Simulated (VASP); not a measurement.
# Ga36H3N37 in VASP: single point with PBE

Aim: the single point of Ga36H3N37 with PBE.

All numbers are computed with VASP 6.6.1; they aren't measurements. Logs are shortened: lines on timing, memory, paths and dates and some standing lists are left out, and cuts for length are marked.

## 1. The cell of the first run

The cell holds a slab with vacuum, 76 atoms: a = 9.567 Å, b = 10.370 Å, c = 21.944 Å, α = 90.00°, β = 90.00°, γ = 90.00°.

## 2. Single point, PBE

INCAR

```
ALGO = Normal
EDIFF = 1E-6
ENCUT = 520
GGA = PE
GGA_COMPAT = False
ISIF = 2
ISMEAR = 0
LASPH = True
LCHARG = True
LELF = True
LREAL = Auto
LVHAR = True
LWAVE = False
NBANDS = 372
NELM = 120
NELMDL = -8
PREC = Accurate
SIGMA = 0.03
```

KPOINTS

```
k-points
0
Gamma
  1 1 1
```

POSCAR

```
Ga36H3N37
1.0
    9.5670000000      0.0000000000      0.0000000000
    0.0000000000     10.3700000000      0.0000000000
    0.0000000000      0.0000000000     21.9440950296
Ga N H
36 37 3
Direct
    0.1666666700      0.0000000000      0.1139258600
    0.0000000000      0.2500000000      0.1558772400
   -0.0003345300      0.0055879100      0.2415248700
    0.1664299100      0.2577972400      0.2808842900
    0.1627580800      0.0030489700      0.3680129300
    0.0002650300      0.2711714200      0.3968899500
    0.1666666700      0.5000000000      0.1139258600
    0.0000000000      0.7500000000      0.1558772400
   -0.0001632300      0.5071262300      0.2414738900
    0.1686420600      0.7552708100      0.2827006500
    0.1659035400      0.5072863500      0.3705793000
    0.0029090300      0.7694033300      0.3983006700
    0.5000000000      0.0000000000      0.1139258600
    0.3333333300      0.2500000000      0.1558772400
    0.3333677000      0.0066837900      0.2407529500
    0.5002529900      0.2579115800      0.2809282800
    0.5038249600      0.0032510700      0.3681676400
    0.3332735600      0.2733312500      0.3956310800
    0.5000000000      0.5000000000      0.1139258600
    0.3333333300      0.7500000000      0.1558772400
    0.3333582300      0.5067284100      0.2413725500
    0.4979563700      0.7553111100      0.2828351800
    0.5004407800      0.5074923600      0.3708511000
    0.3320360200      0.7524687600      0.4149153300
    0.8333333300      0.0000000000      0.1139258600
    0.6666666700      0.2500000000      0.1558772400
    0.6669319200      0.0055577000      0.2415438200
    0.8333093000      0.2571466100      0.2812964100
    0.8334108500      0.0034310400      0.3718929100
    0.6664504900      0.2715641100      0.3969487200
    0.8333333300      0.5000000000      0.1139258600
    0.6666666700      0.7500000000      0.1558772400
    0.6667684800      0.5072170900      0.2415105100
    0.8336713500      0.7564631600      0.2816674300
    0.8333506200      0.5048358700      0.3712766400
    0.6651950400      0.7695882500      0.3972544100
    0.1666666700      0.1885000000      0.1139258600
    0.0000000000      0.4385000000      0.1558772400
   -0.0000268100      0.1928199200      0.2427119000
    0.1665866400      0.4448360700      0.2819293400
    0.1672009800      0.1907781600      0.3684919400
    0.0004077000      0.4450512200      0.4079517900
    0.1666666700      0.6885000000      0.1139258600
    0.0000000000      0.9385000000      0.1558772400
    0.0006155700      0.6941089900      0.2427219500
    0.1679239800      0.9440180600      0.2819578600
    0.1691990900      0.6945376600      0.3678022200
    0.0009943400      0.9449238300      0.4087805000
    0.5000000000      0.1885000000      0.1139258600
    0.3333333300      0.4385000000      0.1558772400
    0.3333901800      0.1935432900      0.2426528100
    0.5000639300      0.4450194100      0.2820820500
    0.4996011900      0.1909760900      0.3686091300
    0.3331146400      0.4464766200      0.4076308600
    0.5000000000      0.6885000000      0.1139258600
    0.3333333300      0.9385000000      0.1558772400
    0.3334437900      0.6933904400      0.2420960500
    0.4987374600      0.9440766400      0.2821084000
    0.4974163700      0.6948669800      0.3684018200
    0.3334510000      0.9422063700      0.4072176100
    0.8333333300      0.1885000000      0.1139258600
    0.6666666700      0.4385000000      0.1558772400
    0.6666256900      0.1928259000      0.2427262000
    0.8332837400      0.4447193300      0.2821463900
    0.8332102200      0.1914425700      0.3687508900
    0.6661880400      0.4455008900      0.4082283000
    0.8333333300      0.6885000000      0.1139258600
    0.6666666700      0.9385000000      0.1558772400
    0.6661974800      0.6942416400      0.2428954600
    0.8332898300      0.9443954300      0.2826709400
    0.8340752700      0.6925899000      0.3693118100
    0.6656442700      0.9447093800      0.4089536700
    0.3071743500      0.7054867400      0.4965429400
    0.3185668800      0.6079666700      0.5014035000
    0.3736587200      0.7484749400      0.5266985100
    0.3318705800      0.9759162700      0.4511301000
```

Potentials or basis: VASP PAW PBE potentials, release 64 (Ga_d, N, H).

Command:

```
cat potpaw_PBE.64/Ga_d/POTCAR potpaw_PBE.64/N/POTCAR potpaw_PBE.64/H/POTCAR > POTCAR
mpirun -np 1 vasp_gam > vasp.out
```

OUTCAR:

```text
EDIFF = 1E-6
   ENCUT = 520
   GGA = PE
   ISIF = 2
   ISMEAR = 0
   LASPH = True
   LREAL = Auto
   NELM = 120
   NELMDL = -8
   PREC = Accurate

 ion  position               nearest neighbor table
   1  0.167  0.000  0.114-  56 1.95  44 1.95  37 1.95
   2  0.000  0.250  0.156-  37 1.95  61 1.95  38 1.95  39 2.00
   3  1.000  0.006  0.242-  70 1.94  39 1.94  46 1.95  44 2.00
   4  0.166  0.258  0.281-  39 1.92  51 1.92  40 1.94  41 2.04
   5  0.163  0.003  0.368-  48 1.89  41 1.95  60 1.95  46 1.99
   6  0.000  0.271  0.397-  42 1.82  65 1.90  41 1.91
   7  0.167  0.500  0.114-  50 1.95  38 1.95  43 1.95
   8  0.000  0.750  0.156-  43 1.95  67 1.95  44 1.95  45 1.99
   9  1.000  0.507  0.241-  40 1.94  64 1.94  45 1.94  38 2.01
  10  0.169  0.755  0.283-  57 1.92  45 1.94  46 1.96  47 1.97
  11  0.166  0.507  0.371-  42 1.90  54 1.90  47 1.94  40 2.05
  12  0.003  0.769  0.398-  48 1.83  47 1.89  71 1.91
  13  0.500  0.000  0.114-  56 1.95  68 1.95  49 1.95
  14  0.333  0.250  0.156-  37 1.95  49 1.95  50 1.95  51 1.99
  15  0.333  0.007  0.241-  46 1.94  58 1.94  51 1.94  56 1.99
  16  0.500  0.258  0.281-  63 1.92  51 1.92  52 1.94  53 2.05
  17  0.504  0.003  0.368-  72 1.89  53 1.95  60 1.95  58 1.99
[... 45 lines left out ...]
  63  0.667  0.193  0.243-  16 1.92  28 1.92  27 1.94  26 2.00
  64  0.833  0.445  0.282-  33 1.94   9 1.94  28 1.95  35 2.05
  65  0.833  0.191  0.369-  30 1.90   6 1.90  29 1.95  28 2.04
  66  0.666  0.446  0.408-  30 1.82  35 1.90  23 1.90
  67  0.833  0.688  0.114-  32 1.95   8 1.95  31 1.95
  68  0.667  0.938  0.156-  25 1.95  13 1.95  32 1.95  27 2.00
  69  0.666  0.694  0.243-  34 1.93  22 1.94  33 1.94  32 2.00
  70  0.833  0.944  0.283-  27 1.94   3 1.94  34 1.95  29 2.05
  71  0.834  0.693  0.369-  36 1.90  12 1.91  35 1.95  34 2.03
  72  0.666  0.945  0.409-  36 1.83  17 1.89  29 1.90
  73  0.307  0.705  0.497-  75 1.02  74 1.02  24 1.87
  74  0.319  0.608  0.501-  73 1.02
  75  0.374  0.748  0.527-  73 1.02
  76  0.332  0.976  0.451-  60 1.03

  LATTYP: Found a simple orthorhombic cell.
 ALAT       =     9.5670000000
 B/A-ratio  =     1.0839343577
 C/A-ratio  =     2.2937279220

  Lattice vectors:

 A1 = (   9.5670000000,   0.0000000000,   0.0000000000)
 A2 = (   0.0000000000,  10.3700000000,   0.0000000000)
 A3 = (   0.0000000000,   0.0000000000,  21.9440950296)

Analysis of symmetry for initial positions (statically):
=====================================================================
 Subroutine PRICEL returns:
 Original cell was already a primitive cell.
[... 250 lines left out ...]
   IBRION =     -1    ionic relax: 0-MD 1-quasi-New 2-CG
   NFREE  =      0    steps in history (QN), initial steepest desc. (CG)
   ISIF   =      2    stress and relaxation
   ISYM   =      2    0-nonsym 1-usesym 2-fastsym
   POTIM  = 0.5000    time-step for ionic-motion
   TEBEG  =    0.0;   TEEND  =   0.0 temperature during run
   PSTRESS=    0.0 pullay stress
   NELECT =     656.0000    total number of electrons
   NUPDOWN=      -1.0000    fix difference up-down
   EMIN   =  10.00;   EMAX   =-10.00  energy-range for DOS
   EFERMI =   0.00;   METHOD = LEGACY
   ISMEAR =     0;   SIGMA  =   0.03  broadening in eV -4-tet -1-fermi 0-gaus
   EFERMI_NEDOS =   21; number of points for ismear=-14 and -15
   IALGO  =     38    algorithm
   IMIX   =      4    mixing-type and parameters
     AMIX     =   0.40;   BMIX     =  1.00
     AMIX_MAG =   1.60;   BMIX_MAG =  1.00
  volume/ion in A,a.u.               =      28.65       193.31
  Fermi-wavevector in a.u.,A,eV,Ry     =   1.097536  2.074042 16.389373  1.204585
  Thomas-Fermi vector in A             =   2.233898
   LORBIT       =      0    0 simple, 1 ext, 2 COOP (PROOUT), +10 PAW based schemes
   GGA     = PE    functional components
   LHFCALC =     F    Hartree Fock is set to
   AEXX    =    0.0000 exact exchange contribution
   IVDW    =     0    specifies the selected vdW correction
   LEPSILON=     F    determine dielectric tensor
   LRPA    =     F    only Hartree local field effects (RPA)
 non-spin polarized calculation
 Gauss-broadening in eV      SIGMA  =   0.03
  energy-cutoff  :      520.00
  volume of cell :     2177.07
 maximum number of plane-waves:     29305
 NGX is ok and might be reduce to    70
   NGX = 35   NGY = 39   NGZ = 81

 number of electron     655.9999956 magnetization

 Free energy of the ion-electron system (eV)
  ---------------------------------------------------
  ext. energy  EPLUGINS =         0.00000000
  ---------------------------------------------------
  free energy    TOTEN  =      -434.46493712 eV

  energy without entropy =     -434.46493712  energy(sigma->0) =     -434.46493712

 E-fermi :  -0.7159     XC(G=0):  -5.2175

 val. band max:       -0.9180735588   @ k =   0.0000   0.0000   0.0000
 cond. band min:      -0.2148244685   @ k =   0.0000   0.0000   0.0000
 fundamental gap:      0.7032490904
 Fermi energy:        -0.7159365795

 k-point     1 :       0.0000    0.0000    0.0000
  band No.  band energies     occupation
      1     -17.3406      2.00000
      2     -17.0417      2.00000
      3     -16.9766      2.00000
      4     -16.8980      2.00000
      5     -16.8820      2.00000
      6     -16.8187      2.00000
[... 332 lines left out ...]
    339       2.1022      0.00000
    340       2.7026      0.00000
 [bands above 340 left out]

------------------------ aborting loop because EDIFF is reached ----------------------------------------

  FORCE on cell =-STRESS in cart. coord.  units (eV):
  Direction    XX          YY          ZZ          XY          YZ          ZX
  --------------------------------------------------------------------------------------
  -------------------------------------------------------------------------------------
  Total       37.0642096      9.8229398     -1.3109978      0.1002148     -7.0919353     -0.0122523
  in kB       27.2767812      7.2290272     -0.9648067      0.0737514     -5.2191904     -0.0090169
  external PRESSURE =      11.1803339 kB  Pullay stress =       0.0000000 kB

 VOLUME and BASIS-vectors are now :
 -----------------------------------------------------------------------------
  energy-cutoff  :      520.00
  volume of cell :     2177.07
      direct lattice vectors                 reciprocal lattice vectors
     9.567000000  0.000000000  0.000000000     0.104525975  0.000000000  0.000000000
     0.000000000 10.370000000  0.000000000     0.000000000  0.096432015  0.000000000
     0.000000000  0.000000000 21.944095030     0.000000000  0.000000000  0.045570346

 POSITION                                       TOTAL-FORCE (eV/Angst)
 -----------------------------------------------------------------------------------
      1.59450      0.00000      2.50000        -0.016512      1.910815      1.438874
      0.00000      2.59250      3.42058        -0.003857     -0.958429     -1.323434
      9.56380      0.05795      5.30004         0.004348      0.001698     -0.019024
      1.59223      2.67336      6.16375         0.002262      0.004269      0.005084
      1.55711      0.03162      8.07571        -0.012615     -0.005445      0.090968
      0.00254      2.81205      8.70939        -0.002919      0.026647      0.100138
[... 68 lines left out ...]
      3.57479      7.76169     11.55792        -0.010047      0.010552      0.026598
      3.17501     10.12025      9.89964        -0.001592      0.006133      0.032168
 -----------------------------------------------------------------------------------
    total drift:                                0.004200     -0.014125      0.002557

  FREE ENERGIE OF THE ION-ELECTRON SYSTEM (eV)
  ---------------------------------------------------
  free  energy   TOTEN  =      -434.4649371231 eV

  energy  without entropy=     -434.4649371231  energy(sigma->0) =     -434.46493712
```

Run time: 79 min. Hardware: 1 thread of AMD EPYC 7R13, shared host; peak memory 1.8 GiB.

Results:

| Item | Value |
| --- | --- |
| Free energy | -434.4649 eV |
| Largest force | 2.413 eV/Å |
| Band gap on the k mesh | 0.70 eV |

Forces on the atoms (eV/Å):
```
Ga  -0.017  1.911  1.439
Ga  -0.004 -0.958 -1.323
Ga   0.004  0.002 -0.019
Ga   0.002  0.004  0.005
Ga  -0.013 -0.005  0.091
Ga  -0.003  0.027  0.100
Ga   0.000  1.927  1.429
Ga   0.021 -1.013 -1.249
Ga  -0.001 -0.001 -0.019
Ga   0.000 -0.003  0.014
Ga  -0.004 -0.012  0.100
Ga   0.001  0.021  0.093
Ga   0.016  1.912  1.436
Ga   0.002 -0.922 -1.367
Ga  -0.001 -0.002 -0.018
Ga  -0.002  0.007  0.006
Ga   0.007 -0.004  0.088
Ga  -0.003  0.029  0.095
Ga   0.000  1.926  1.428
Ga   0.003 -1.021 -1.295
Ga   0.000  0.002 -0.020
Ga  -0.001  0.001  0.006
Ga   0.002 -0.016  0.100
Ga  -0.006 -0.004  0.112
Ga   0.000  1.913  1.471
Ga   0.002 -0.960 -1.321
Ga  -0.003  0.003 -0.021
Ga  -0.001  0.003  0.007
Ga   0.006 -0.002  0.102
Ga   0.004  0.026  0.099
Ga   0.000  1.917  1.418
Ga  -0.021 -1.013 -1.235
Ga   0.000 -0.002 -0.018
Ga   0.004  0.002  0.008
Ga   0.003 -0.011  0.106
Ga   0.012  0.023  0.091
N    0.004 -0.635  0.374
N   -0.005 -0.324 -0.788
N   -0.001  0.001  0.004
N    0.000 -0.002 -0.002
N    0.000  0.000  0.055
N   -0.005 -0.022  0.036
N   -0.010 -0.613  0.351
N    0.003 -0.300 -0.771
N   -0.002  0.002  0.001
N    0.004  0.004 -0.001
N   -0.011 -0.006  0.030
N   -0.001 -0.011  0.035
N   -0.003 -0.636  0.373
N    0.002 -0.338 -0.819
N    0.000  0.000  0.003
N    0.002 -0.003 -0.002
N    0.001 -0.002  0.052
N    0.002 -0.028  0.032
N    0.015 -0.613  0.353
N    0.003 -0.303 -0.838
N    0.000  0.002 -0.001
N   -0.003  0.001  0.002
N    0.006 -0.006  0.043
N    0.004  0.024  0.035
N   -0.001 -0.639  0.364
N    0.001 -0.318 -0.779
N    0.000  0.001  0.002
N   -0.002  0.000 -0.001
N    0.000 -0.003  0.055
N    0.003 -0.022  0.037
N   -0.004 -0.608  0.369
N   -0.007 -0.300 -0.766
N    0.000  0.002  0.004
N   -0.002  0.002  0.002
N   -0.004 -0.004  0.052
N   -0.002 -0.015  0.038
N    0.027 -0.012  0.036
H   -0.016  0.001  0.032
H   -0.010  0.011  0.027
H   -0.002  0.006  0.032
```

Caveat: the k points lie up to 0.66 Å⁻¹ apart.
